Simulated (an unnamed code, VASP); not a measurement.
**NaF: VASP beside the unnamed code**

```
Na F
1.0
     0.01160    2.32000    2.32000
     2.32000    0.01160    2.32000
     2.33160    2.33160    0.00000
Na F
1 1
Direct
  0.00000 0.00000 0.00000
  0.50000 0.50000 0.50000
```

Alike in both runs: task single point; functional PBEsol; k mesh 8 × 8 × 8; occupations fermi-dirac, width 0.05 eV; no spin polarisation.

|  | VASP | unnamed code |
| --- | --- | --- |
| version | VASP 6.6.1 | unnamed code |
| potentials or method | VASP PAW PBE potentials, release 64 (Na_pv, F) | unnamed-code PAW |
| plane-wave cutoff (eV) | 600 | 420 |
| valence electrons in the cell | 14 | 16 |

VASP gave:

```
gap on the k mesh at the Fermi level (eV)                     : 6.13
least direct gap on the mesh (eV)                             : 6.13
pressure (GPa)                                                : -0.5
traceless stress, the component that is largest in VASP (GPa) : -0.27
```

What did the unnamed code give for the same quantities?

gap on the k mesh at the Fermi level (eV): 6.15; least direct gap on the mesh (eV): 6.15; pressure (GPa): -0.3; traceless stress, the component that is largest in VASP (GPa): -0.27.

VASP's potentials were made for PBE, not for PBEsol. VASP's potentials hold 14 valence electrons a cell and the unnamed code's 16, so a difference there can come from the potentials and not from the codes.

Cost of the runs:

- unnamed code: 1.1 s of wall time on 1 thread of an Intel Xeon at 2.3 GHz, started by `dft run input.yaml --threads 1 --pin off --max-ram 3584MiB --backend cpu --events-out ev --progress --plain --runs-dir out`.

Each run was timed once on a shared host, so it is rough. A time includes anything else that the run computed. The unnamed code was a development build.
